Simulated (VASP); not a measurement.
# Ir (Fm-3m) in VASP: single point with LDA

Aim: the single point of Ir with LDA.

Program: VASP 6.6.1. These are calculated values, not measurements. Logs are shortened: lines on timing, memory, paths and dates and some standing lists are left out, and cuts for length are marked.

### Step 1. The cell of the first run

Symmetry: Fm-3m, No. 225, cubic system. Conventional cell: a = 3.831 Å, b = 3.831 Å, c = 3.831 Å, α = 90.00°, β = 90.00°, γ = 90.00°. Within 3.6 Å of Ir (site symmetry m-3m) lie 12 Ir at 2.71 Å.

### Step 2. Single point, LDA, non-collinear spin, zero start, spin-orbit coupling

INCAR reads:

```
PREC = Accurate ; ENCUT = 500
EDIFF = 1E-6 ; ISMEAR = 0
SIGMA = 0.15 ; LREAL = False
LASPH = True ; NELM = 200
ALGO = Normal ; ISIF = 2
LWAVE = False ; LCHARG = True
MAGMOM = 0 0 0 ; LORBIT = 11
LSORBIT = True ; GGA_COMPAT = False
LORBMOM = True ; LMAXMIX = 4
GGA = CA ; LVHAR = True
NBANDS = 20
```

KPOINTS reads:

```
Automatic mesh
0
Gamma
  12 12 12
```

POSCAR reads:

```
Ir
1.0
    2.7090680000      0.0000000000      0.0000000000
    1.3545340000      2.3461217086      0.0000000000
    1.3545340000      0.7820405695      2.2119447595
Ir
1
Direct
    0.0000000000      0.0000000000      0.0000000000
```

Potentials or basis: VASP PAW LDA potentials, release 64 (Ir).

On the command line:

```
$ cat potpaw_LDA.64/Ir/POTCAR > POTCAR
$ mpirun -np 1 vasp_ncl > vasp.out
```

OUTCAR:

```text
PREC = Accurate
   ENCUT = 500
   EDIFF = 1E-6
   ISMEAR = 0
   LREAL = False
   LASPH = True
   NELM = 200
   ISIF = 2
   LORBIT = 11
   LSORBIT = True
   GGA = CA

 ion  position               nearest neighbor table
   1  0.000  0.000  0.000-

  LATTYP: Found a face centered cubic cell.
 ALAT       =     3.8312007070

  Lattice vectors:

 A1 = (   2.7090680000,   0.0000000000,   0.0000000000)
 A2 = (   1.3545340000,   2.3461217086,   0.0000000000)
 A3 = (   1.3545340000,   0.7820405695,   2.2119447595)

Analysis of symmetry for initial positions (statically):
=====================================================================
 Subroutine PRICEL returns:
 Original cell was already a primitive cell.

 Routine SETGRP: Setting up the symmetry group for a
 face centered cubic supercell.

 Subroutine GETGRP returns: Found 48 space group operations
 (whereof 48 operations were pure point group operations)
 out of a pool of 48 trial point group operations.

The static configuration has the point symmetry O_h .

Analysis of symmetry for dynamics (positions and initial velocities):
=====================================================================
 Subroutine PRICEL returns:
 Original cell was already a primitive cell.

 Routine SETGRP: Setting up the symmetry group for a
 face centered cubic supercell.

 Subroutine GETGRP returns: Found 48 space group operations
 (whereof 48 operations were pure point group operations)
 out of a pool of 48 trial point group operations.

The dynamic configuration has the point symmetry O_h .

Analysis of structural, dynamic, and magnetic symmetry:
=====================================================================
 Subroutine PRICEL returns:
 Original cell was already a primitive cell.

 Routine SETGRP: Setting up the symmetry group for a
 face centered cubic supercell.

 Subroutine GETGRP returns: Found 48 space group operations
 (whereof 48 operations were pure point group operations)
 out of a pool of 48 trial point group operations.

The overall configuration has the point symmetry O_h .

 Subroutine INISYM returns: Found 48 space group operations
 (whereof 48 operations are pure point group operations),
 and found     1 'primitive' translations

[... 149 lines left out ...]
 fundamental gap:      0.0427500865
 Fermi energy:        10.5408200356

 k-point     1 :       0.0000    0.0000    0.0000
  band No.  band energies     occupation
      1      -0.7489      1.00000
      2      -0.7489      1.00000
      3       6.1091      1.00000
      4       6.1091      1.00000
      5       6.1091      1.00000
      6       6.1091      1.00000
[... 541 lines left out ...]
     19      30.2192      0.00000
     20      30.2192      0.00000

 [... further k-points ...]

------------------------ aborting loop because EDIFF is reached ----------------------------------------

  FORCE on cell =-STRESS in cart. coord.  units (eV):
  Direction    XX          YY          ZZ          XY          YZ          ZX
  --------------------------------------------------------------------------------------
  -------------------------------------------------------------------------------------
  Total       -0.2704427     -0.2704427     -0.2704427      0.0000000      0.0000000      0.0000000
  in kB      -30.8206065    -30.8206065    -30.8206065      0.0000000      0.0000000      0.0000000
  external PRESSURE =     -30.8206065 kB  Pullay stress =       0.0000000 kB

 VOLUME and BASIS-vectors are now :
 -----------------------------------------------------------------------------
  energy-cutoff  :      500.00
  volume of cell :       14.06
      direct lattice vectors                 reciprocal lattice vectors
     2.709068000  0.000000000  0.000000000     0.369130638 -0.213117673 -0.150696952
     1.354534000  2.346121709  0.000000000     0.000000000  0.426235347 -0.150696952
     1.354534000  0.782040570  2.211944760     0.000000000  0.000000000  0.452090856

 POSITION                                       TOTAL-FORCE (eV/Angst)
 -----------------------------------------------------------------------------------
      0.00000      0.00000      0.00000        -0.000000      0.000000      0.000000
 -----------------------------------------------------------------------------------
    total drift:                                0.000000      0.000000     -0.000000

  FREE ENERGIE OF THE ION-ELECTRON SYSTEM (eV)
  ---------------------------------------------------
  free  energy   TOTEN  =       -10.7376184179 eV

  energy  without entropy=      -10.7306394541  energy(sigma->0) =      -10.73412894

 orbital moment (x)

 # of ion     p       d       tot
 ----------------------------------------
  1        -0.000  -0.000  -0.000
 ----------------------------------------
           -0.000  -0.000  -0.000

 orbital moment (y)

 # of ion     p       d       tot
 ----------------------------------------
  1        -0.000   0.000  -0.000
 ----------------------------------------
           -0.000   0.000  -0.000

 orbital moment (z)

 # of ion     p       d       tot
 ----------------------------------------
  1         0.000   0.000   0.000
 ----------------------------------------
            0.000   0.000   0.000

 Spin-Orbit-Coupling matrix elements

 Ion:    1  E_soc:     -0.7879806
 l=   1
     0.0000000    -0.0400711    -0.0400711
    -0.0400711     0.0000000    -0.0400711
    -0.0400711    -0.0400711     0.0000000
 l=   2
     0.0000000    -0.0188690     0.0000000    -0.0188690    -0.0713614
    -0.0188690     0.0000000    -0.0535210    -0.0198977    -0.0188690
     0.0000000    -0.0535210     0.0000000    -0.0535210     0.0000000
    -0.0188690    -0.0198977    -0.0535210     0.0000000    -0.0188690
    -0.0713614    -0.0188690     0.0000000    -0.0188690     0.0000000
 l=   3
     0.0000000     0.0000000     0.0000000     0.0000000     0.0000000     0.0000000     0.0000000
     0.0000000     0.0000000     0.0000000     0.0000000     0.0000000     0.0000000     0.0000000
     0.0000000     0.0000000     0.0000000     0.0000000     0.0000000     0.0000000     0.0000000
     0.0000000     0.0000000     0.0000000     0.0000000     0.0000000     0.0000000     0.0000000
     0.0000000     0.0000000     0.0000000     0.0000000     0.0000000     0.0000000     0.0000000
     0.0000000     0.0000000     0.0000000     0.0000000     0.0000000     0.0000000     0.0000000
     0.0000000     0.0000000     0.0000000     0.0000000     0.0000000     0.0000000     0.0000000

 total charge

# of ion       s       p       d       tot
------------------------------------------
    1        0.680   0.759   7.000   8.439

 magnetization (x)

# of ion       s       p       d       tot
------------------------------------------
    1        0.000   0.000   0.000   0.000

 magnetization (y)

# of ion       s       p       d       tot
------------------------------------------
    1       -0.000   0.000   0.000   0.000

 magnetization (z)

# of ion       s       p       d       tot
------------------------------------------
    1        0.000   0.000   0.000   0.000
```

stdout:

```text
POSCAR found type information on POSCAR Ir
 POSCAR found :  1 types and       1 ions
 scaLAPACK will be used
 LDA part: xc-table for (Slater(with rela. corr.)+CA(PZ))
 , standard interpolation
 POSCAR, INCAR and KPOINTS ok, starting setup
 FFT: planning ... GRIDC
 FFT: planning ... GRID_SOFT
 FFT: planning ... GRID
 WAVECAR not read
 entering main loop
```

Run time: 27 s. Hardware: 1 thread of Intel Xeon 8481C, shared host; peak memory 0.17 GiB.

What came out:

```yaml
Free_energy: -10.7376 eV
Pressure: -3.1 GPa
Net_moment: 0.00 μB per cell
Valence_electrons_inside_the_program's_atomic_spheres: Ir 8.44
```

Moments on the atoms (μB; x, y, z):
```
Ir  0.00 0.00 0.00
```

Caveat: the cell stands under tension.
